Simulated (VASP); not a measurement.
Wanted: the native input for a VASP 6.6.1 run.

| Quantity | Value |
| --- | --- |
| Task | single point |
| Functional | LDA |
| Potentials or basis | VASP PAW LDA potentials, release 64 (Ge_d, Cl) |
| Cutoff | 500 eV |
| k mesh | 6 × 6 × 3 |
| Occupations | fermi-dirac, width 0.02 eV |
| Spin | no spin polarisation |
| Dipole correction | no |
| Further INCAR settings | ALGO = Normal; EDIFF = 1e-06; NBANDS = 21 |

The structure of GeCl2 lies in POSCAR:

```
GeCl2
1.0
    3.7991321344      0.0000000000      0.0000000000
   -1.8995660672      3.2901449408      0.0000000000
    0.0000000000      0.0000000000      5.6835388532
Ge Cl
1 2
Direct
    0.0000000000      0.0000000000      0.0000000000
    0.3333333333      0.6666666667      0.2576920642
    0.6666666667      0.3333333333      0.7423079358
```

One way to write it, as run:

INCAR

```
ALGO = Normal
EDIFF = 1E-6
ENCUT = 500
GGA = CA
GGA_COMPAT = False
ISIF = 2
ISMEAR = -1
LASPH = True
LCHARG = False
LREAL = False
LWAVE = False
NBANDS = 21
NELM = 120
PREC = Accurate
SIGMA = 0.02
```

KPOINTS

```
k-points
0
Gamma
  6 6 3
```

Potentials or basis: VASP PAW LDA potentials, release 64 (Ge_d, Cl).

Launch:

```sh
$ cat potpaw_LDA.64/Ge_d/POTCAR potpaw_LDA.64/Cl/POTCAR > POTCAR
$ mpirun -np 1 vasp_std > vasp.out
```

Results of the run:

```
Pressure               : 0.0 GPa
Largest force          : 0.013 eV/Å
Band gap on the k mesh : 2.31 eV (least direct gap 2.59 eV)
```

Wall time 20 s on 1 thread of Intel Xeon 8259CL, with other jobs on the host, peak memory 0.16 GiB.
